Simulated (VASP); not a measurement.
# Rb (P6_3/mmc) in VASP: notebook, part 2 of 2

VASP 6.6.1. The steps go on from the part before.

**3. Single point, RPBE (92.77 Å³/atom)**

This run uses another cell than the first one, of 92.77 Å³/atom.

Input file INCAR:

```
ALGO     = Normal         # electronic algorithm
EDIFF    = 1E-6           # SCF threshold, eV
ENCUT    = 520            # plane-wave cutoff, eV
GGA      = RP             # functional
ISIF     = 2              # what is computed and relaxed
ISMEAR   = -1             # smearing method
LASPH    = True           # aspherical terms in the spheres
LCHARG   = False          # write CHGCAR
LREAL    = False          # projectors in reciprocal space
LWAVE    = False          # write WAVECAR
NBANDS   = 26             # bands
NELM     = 80             # most SCF steps
PREC     = Accurate       # precision mode
SIGMA    = 0.1            # smearing width, eV
```

Input file KPOINTS:

```
k-points
0
Gamma
  8 8 2
```

Input file POSCAR:

```
Rb
1.0
    5.0636965742      0.0000000000      0.0000000000
   -2.5318482871      4.3852898703      0.0000000000
    0.0000000000      0.0000000000     16.7115867531
Rb
4
Direct
    0.0000000000      0.0000000000      0.0000000000
    0.0000000000      0.0000000000      0.5000000000
    0.3333333333      0.6666666667      0.2500000000
    0.6666666667      0.3333333333      0.7500000000
```

Potentials or basis: VASP PAW PBE potentials, release 64 (Rb_sv).

Run with:

```console
cat potpaw_PBE.64/Rb_sv/POTCAR > POTCAR
mpirun -np 1 vasp_std > vasp.out
```

OUTCAR:

```text
EDIFF = 1E-6
   ENCUT = 520
   GGA = RP
   ISIF = 2
   ISMEAR = -1
   LASPH = True
   LREAL = False
   NELM = 80
   PREC = Accurate

 ion  position               nearest neighbor table
   1  0.000  0.000  0.000-   3 5.10   4 5.10   3 5.10   4 5.10   4 5.10   3 5.10
   2  0.000  0.000  0.500-   3 5.10   4 5.10   3 5.10   4 5.10   4 5.10   3 5.10
   3  0.333  0.667  0.250-   1 5.10   2 5.10   1 5.10   2 5.10   1 5.10   2 5.10
   4  0.667  0.333  0.750-   1 5.10   2 5.10   1 5.10   2 5.10   1 5.10   2 5.10

  LATTYP: Found a hexagonal cell.
 ALAT       =     5.0636965742
 C/A-ratio  =     3.3002741196

  Lattice vectors:

 A1 = (   5.0636965742,   0.0000000000,   0.0000000000)
 A2 = (  -2.5318482871,   4.3852898703,   0.0000000000)
 A3 = (   0.0000000000,   0.0000000000,  16.7115867531)

Analysis of symmetry for initial positions (statically):
=====================================================================
 Subroutine PRICEL returns:
 Original cell was already a primitive cell.

 Routine SETGRP: Setting up the symmetry group for a
 hexagonal supercell.
[... 165 lines left out ...]

  energy without entropy =       -3.22416559  energy(sigma->0) =       -3.28321697

 E-fermi :   0.0830     XC(G=0):  -5.2846

 val. band max:        0.0549382198   @ k =   0.3750   0.1250   0.5000
 cond. band min:       0.2023931795   @ k =   0.5000   0.0000   0.0000
 fundamental gap:      0.1474549597
 Fermi energy:         0.0830005178

 k-point     1 :       0.0000    0.0000    0.0000
  band No.  band energies     occupation
      1     -28.8614      2.00000
      2     -28.8600      2.00000
      3     -28.8595      2.00000
      4     -28.8581      2.00000
      5     -13.0002      2.00000
      6     -12.9595      2.00000
[... 569 lines left out ...]
     25       1.7117      0.00000
     26       1.7117      0.00000

------------------------ aborting loop because EDIFF is reached ----------------------------------------

  FORCE on cell =-STRESS in cart. coord.  units (eV):
  Direction    XX          YY          ZZ          XY          YZ          ZX
  --------------------------------------------------------------------------------------
  -------------------------------------------------------------------------------------
  Total        0.6054550      0.6054550      0.4732983      0.0000000      0.0000000     -0.0000000
  in kB        2.6140191      2.6140191      2.0434400      0.0000000      0.0000000     -0.0000000
  external PRESSURE =       2.4238261 kB  Pullay stress =       0.0000000 kB

 VOLUME and BASIS-vectors are now :
 -----------------------------------------------------------------------------
  energy-cutoff  :      520.00
  volume of cell :      371.09
      direct lattice vectors                 reciprocal lattice vectors
     5.063696574  0.000000000  0.000000000     0.197484187  0.114017548  0.000000000
    -2.531848287  4.385289870  0.000000000     0.000000000  0.228035097  0.000000000
     0.000000000  0.000000000 16.711586753     0.000000000  0.000000000  0.059838722

 POSITION                                       TOTAL-FORCE (eV/Angst)
 -----------------------------------------------------------------------------------
      0.00000      0.00000      0.00000         0.000000      0.000000      0.000000
      0.00000      0.00000      8.35579         0.000000      0.000000      0.000000
     -0.00000      2.92353      4.17790        -0.000000     -0.000000      0.000000
      2.53185      1.46176     12.53369         0.000000      0.000000     -0.000000
 -----------------------------------------------------------------------------------
    total drift:                                0.000000      0.000000      0.000000

  FREE ENERGIE OF THE ION-ELECTRON SYSTEM (eV)
  ---------------------------------------------------
  free  energy   TOTEN  =        -3.3422683432 eV

  energy  without entropy=       -3.2241655880  energy(sigma->0) =       -3.28321697
```

OSZICAR:

```text
N       E                     dE             d eps       ncg     rms          rms(c)
DAV:   1     0.264561085840E+03    0.26456E+03   -0.13341E+04  1048   0.106E+03
DAV:   2     0.289357203023E+02   -0.23563E+03   -0.23026E+03  1392   0.220E+02
DAV:   3    -0.237216009076E+01   -0.31308E+02   -0.30998E+02  1574   0.731E+01
DAV:   4    -0.327506752327E+01   -0.90291E+00   -0.90063E+00  1310   0.143E+01
DAV:   5    -0.331652327855E+01   -0.41456E-01   -0.41451E-01  1622   0.252E+00    0.280E+00
DAV:   6    -0.332979394574E+01   -0.13271E-01   -0.11980E-02  1322   0.575E-01    0.168E+00
DAV:   7    -0.334129161561E+01   -0.11498E-01   -0.14586E-02  1166   0.610E-01    0.879E-02
DAV:   8    -0.334216540918E+01   -0.87379E-03   -0.77676E-04  1346   0.158E-01    0.271E-02
DAV:   9    -0.334226427781E+01   -0.98869E-04   -0.89063E-05  1238   0.549E-02    0.108E-02
DAV:  10    -0.334226770433E+01   -0.34265E-05   -0.17742E-05  1368   0.191E-02    0.292E-03
DAV:  11    -0.334226834323E+01   -0.63889E-06   -0.63222E-07   870   0.358E-03
   1 F= -.33422683E+01 E0= -.32832170E+01  d E =-.118103E+00
```

stdout:

```text
POSCAR found type information on POSCAR Rb
 POSCAR found :  1 types and       4 ions
 scaLAPACK will be used
 -----------------------------------------------------------------------------
|                                                                             |
|                                                                             |
|     You enforced a specific xc type in the INCAR file but a different       |
|     I HOPE YOU KNOW WHAT YOU ARE DOING!                                     |
|                                                                             |
 -----------------------------------------------------------------------------

 LDA part: xc-table for (Slater+PW92), standard interpolation
 POSCAR, INCAR and KPOINTS ok, starting setup
 FFT: planning ... GRIDC
 FFT: planning ... GRID_SOFT
 FFT: planning ... GRID
 WAVECAR not read
 entering main loop
```

Run time: 89 s. Hardware: 1 thread of Intel Xeon 6975P-C (Granite Rapids), shared host; peak memory 0.52 GiB.

What came out:

| Property | Result |
| --- | --- |
| Free energy | -3.3423 eV |
| Pressure | 0.2 GPa |
| Band gap on the k mesh | zero (bands 18 and 19 overlap by 1.89 eV) |

Levels at points of the mesh, in eV from the Fermi level:
```csv
k point,band 15,band 16,band 17,band 18,band 19,band 20,band 21,band 22
"(0.00, 0.00, 0.00)",-13.00,-13.00,-1.92,-1.27,-1.27,0.16,0.60,2.28
"(0.50, 0.00, 0.00)",-13.01,-13.01,0.12,0.24,0.45,0.50,0.83,0.87
"(0.00, 0.00, 0.50)",-13.00,-13.00,-1.75,-1.75,-0.55,-0.55,1.36,1.36
"(0.50, 0.00, 0.50)",-13.02,-13.02,0.20,0.20,0.39,0.39,1.02,1.02
```

Caveat: the PAW data sets were made with another functional, which shifts forces and pressure a little.

**4. Single point, RPBE (96.81 Å³/atom)**

This run uses another cell than the first one, of 96.81 Å³/atom.

Input file INCAR:

```
SYSTEM = Rb
PREC = Accurate ; ENCUT = 520
EDIFF = 1E-7 ; ISMEAR = -1
SIGMA = 0.1 ; LREAL = .FALSE.
LASPH = .TRUE. ; NELM = 100
ALGO = Normal ; ISIF = 2
LWAVE = .FALSE. ; LCHARG = .FALSE.
GGA = RP ; NBANDS = 26
```

Input file KPOINTS:

```
regular mesh
0
G
  8 8 2
  0 0 0
```

Input file POSCAR:

```
Rb
1.0
    5.1360448713      0.0000000000      0.0000000000
   -2.5680224357      4.4479453335      0.0000000000
    0.0000000000      0.0000000000     16.9503559657
Rb
4
Direct
    0.0000000000      0.0000000000      0.0000000000
    0.0000000000      0.0000000000      0.5000000000
    0.3333333333      0.6666666667      0.2500000000
    0.6666666667      0.3333333333      0.7500000000
```

Run with:

```console
cat potpaw_PBE.64/Rb_sv/POTCAR > POTCAR
mpirun -np 1 vasp_std > vasp.out
```

Wall time 1.9 min (1 thread of Intel Xeon 6975P-C (Granite Rapids), shared host); peak memory 0.52 GiB.

It converged, with:

- Free energy: -3.3600 eV
- Pressure: 0.1 GPa
- Band gap on the k mesh: zero (bands 18 and 19 overlap by 1.84 eV)

Levels at points of the mesh, in eV from the Fermi level:
| k point | band 15 | band 16 | band 17 | band 18 | band 19 | band 20 | band 21 | band 22 |
| --- | --- | --- | --- | --- | --- | --- | --- | --- |
| (0.00, 0.00, 0.00) | -13.03 | -13.03 | -1.86 | -1.24 | -1.24 | 0.16 | 0.58 | 2.25 |
| (0.50, 0.00, 0.00) | -13.04 | -13.04 | 0.12 | 0.24 | 0.46 | 0.50 | 0.81 | 0.84 |
| (0.00, 0.00, 0.50) | -13.03 | -13.03 | -1.70 | -1.70 | -0.53 | -0.53 | 1.34 | 1.34 |
| (0.50, 0.00, 0.50) | -13.04 | -13.04 | 0.20 | 0.20 | 0.39 | 0.39 | 1.01 | 1.01 |

Caveat: the PAW data sets were made with another functional, which shifts forces and pressure a little.

**5. Single point, RPBE (100.84 Å³/atom)**

This run uses another cell than the first one, of 100.84 Å³/atom.

Input file INCAR:

```
PREC = Accurate
ENCUT = 520
EDIFF = 1E-6
ISMEAR = -1
SIGMA = 0.1
LREAL = F
LASPH = T
NELM = 80
ALGO = Normal
ISIF = 2
LWAVE = F
LCHARG = T
GGA = RP
LELF = T
LVHAR = T
NBANDS = 26
```

Input file KPOINTS:

```
Automatic mesh
0
Gamma
  8 8 2
```

Input file POSCAR:

```
Rb
1.0
    5.2064103943      0.0000000000      0.0000000000
   -2.6032051971      4.5088836640      0.0000000000
    0.0000000000      0.0000000000     17.1825814800
Rb
4
Direct
    0.0000000000      0.0000000000      0.0000000000
    0.0000000000      0.0000000000      0.5000000000
    0.3333333333      0.6666666667      0.2500000000
    0.6666666667      0.3333333333      0.7500000000
```

Run with:

```console
cat potpaw_PBE.64/Rb_sv/POTCAR > POTCAR
mpirun -np 1 vasp_std > vasp.out
```

Run time: 98 s. Hardware: 1 thread of Intel Xeon 6975P-C (Granite Rapids), shared host; peak memory 0.53 GiB.

The run converged. Its results:

```yaml
Free_energy: -3.3663 eV
Pressure: 0.0 GPa
Band_gap_on_the_k_mesh: zero (bands 18 and 19 overlap by 1.80 eV)
```

Levels at points of the mesh, in eV from the Fermi level:
```
           k point  band 14  band 15  band 16  band 17  band 18  band 19  band 20  band 21  band 22  band 23
(0.00, 0.00, 0.00)   -13.05   -13.05   -13.05    -1.81    -1.21    -1.21     0.16     0.56     2.23     2.24
(0.50, 0.00, 0.00)   -13.07   -13.06   -13.06     0.12     0.23     0.46     0.51     0.79     0.81     1.46
(0.00, 0.00, 0.50)   -13.05   -13.05   -13.05    -1.66    -1.66    -0.52    -0.52     1.32     1.32     3.07
(0.50, 0.00, 0.50)   -13.07   -13.06   -13.06     0.20     0.20     0.38     0.38     1.01     1.01     1.31
```

Caveat: the PAW data sets were made with another functional, which shifts forces and pressure a little.

**6. Single point, RPBE (104.87 Å³/atom)**

This run uses another cell than the first one, of 104.87 Å³/atom.

Input file INCAR:

```
  ALGO = Normal
  EDIFF = 1E-6
  ENCUT = 520
  GGA = RP
  ISIF = 2
  ISMEAR = -1
  LASPH = T
  LCHARG = T
  LELF = T
  LREAL = F
  LVHAR = T
  LWAVE = F
  NBANDS = 26
  NELM = 100
  PREC = Accurate
  SIGMA = 0.1
```

Input file KPOINTS:

```
k-points
0
Gamma
  8 8 2
```

Input file POSCAR:

```
Rb
1.0
    5.2749236511      0.0000000000      0.0000000000
   -2.6374618256      4.5682178849      0.0000000000
    0.0000000000      0.0000000000     17.4086940084
Rb
4
Direct
    0.0000000000      0.0000000000      0.0000000000
    0.0000000000      0.0000000000      0.5000000000
    0.3333333333      0.6666666667      0.2500000000
    0.6666666667      0.3333333333      0.7500000000
```

Potentials or basis: VASP PAW PBE potentials, release 64 (Rb_sv).

Run with:

```console
cat potpaw_PBE.64/Rb_sv/POTCAR > POTCAR
mpirun -np 1 vasp_std > vasp.out
```

It took 92 s on 1 thread of Intel Xeon 6975P-C (Granite Rapids), shared host; peak memory 0.56 GiB.

It converged, with:

```
Free energy            : -3.3630 eV
Pressure               : -0.1 GPa
Band gap on the k mesh : zero (bands 18 and 19 overlap by 1.76 eV)
```

Levels at points of the mesh, in eV from the Fermi level:
```tsv
k point	band 14	band 15	band 16	band 17	band 18	band 19	band 20	band 21	band 22	band 23
(0.00, 0.00, 0.00)	-13.08	-13.08	-13.08	-1.76	-1.18	-1.18	0.17	0.54	2.20	2.21
(0.50, 0.00, 0.00)	-13.09	-13.09	-13.09	0.11	0.22	0.47	0.51	0.77	0.79	1.46
(0.00, 0.00, 0.50)	-13.08	-13.08	-13.08	-1.61	-1.61	-0.51	-0.51	1.30	1.30	3.04
(0.50, 0.00, 0.50)	-13.09	-13.09	-13.09	0.20	0.20	0.37	0.37	1.00	1.00	1.28
```

Caveat: the PAW data sets were made with another functional, which shifts forces and pressure a little.

**7. Summary**

| cell | gap on the mesh (eV) | pressure (GPa) |
| --- | --- | --- |
| a = 4.989, b = 4.989, c = 16.466 Å, angles 90.0, 90.0, 120.0°, 4 atoms | none | 0.4 |
| a = 5.064, b = 5.064, c = 16.712 Å, angles 90.0, 90.0, 120.0°, 4 atoms | none | 0.2 |
| a = 5.136, b = 5.136, c = 16.950 Å, angles 90.0, 90.0, 120.0°, 4 atoms | none | 0.1 |
| a = 5.206, b = 5.206, c = 17.183 Å, angles 90.0, 90.0, 120.0°, 4 atoms | none | 0.0 |
| a = 5.275, b = 5.275, c = 17.409 Å, angles 90.0, 90.0, 120.0°, 4 atoms | none | -0.1 |

Alike in all rows: task single point; level RPBE; potentials or basis VASP PAW PBE potentials, release 64 (Rb_sv); no spin polarisation; k mesh 8 × 8 × 2; cutoff (eV) 520; smearing fermi-dirac 0.1 eV.

Caveats: the PAW data sets were made with another functional, which shifts forces and pressure a little.

Total energies depend on the potentials used, so only differences within one code and one set of settings carry meaning.

The gap in the log of VASP goes by the Fermi energy; the results here count the filled bands.